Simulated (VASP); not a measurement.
# Ba: single point with PBE

The system is Ba.

```xyz
1
Lattice="4.0149 0.0000 0.0000 0.0000 4.0149 0.0000 0.0000 0.0000 4.0149" Properties=species:S:1:pos:R:3 pbc="T T T"
Ba    0.0000    0.0000    0.0000
```

This isn't the form of Ba at room conditions, which is bcc.

| Property | Result |
| --- | --- |
| Program | VASP 6.6.1 |
| Task | single point |
| Functional | PBE |
| Potentials or basis | VASP PAW PBE potentials, release 64 (Ba_sv) |
| Cutoff | 520 eV |
| k mesh | 13 × 13 × 13 |
| Occupations | fermi-dirac, width 0.05 eV |
| Spin | no spin polarisation |
| Dipole correction | no |
| Further INCAR settings | ALGO = Normal; EDIFF = 1e-06; NBANDS = 11 |

* Pressure: -0.2 GPa

Levels at points of the mesh, in eV from the Fermi level:
| k point | band 2 | band 3 | band 4 | band 5 | band 6 | band 7 | band 8 | band 9 |
| --- | --- | --- | --- | --- | --- | --- | --- | --- |
| (0.00, 0.00, 0.00) | -14.10 | -14.10 | -14.10 | -2.57 | 0.07 | 0.07 | 4.63 | 4.63 |

Run time: 35 s on 1 thread of Intel(R) Xeon(R) Platinum 8259CL CPU @ 2.50GHz (Skylake/Cascade Lake), on a shared host, peak memory 0.2 GiB.

Caveat: spin-orbit coupling is left out, which moves the levels of the heavy elements.
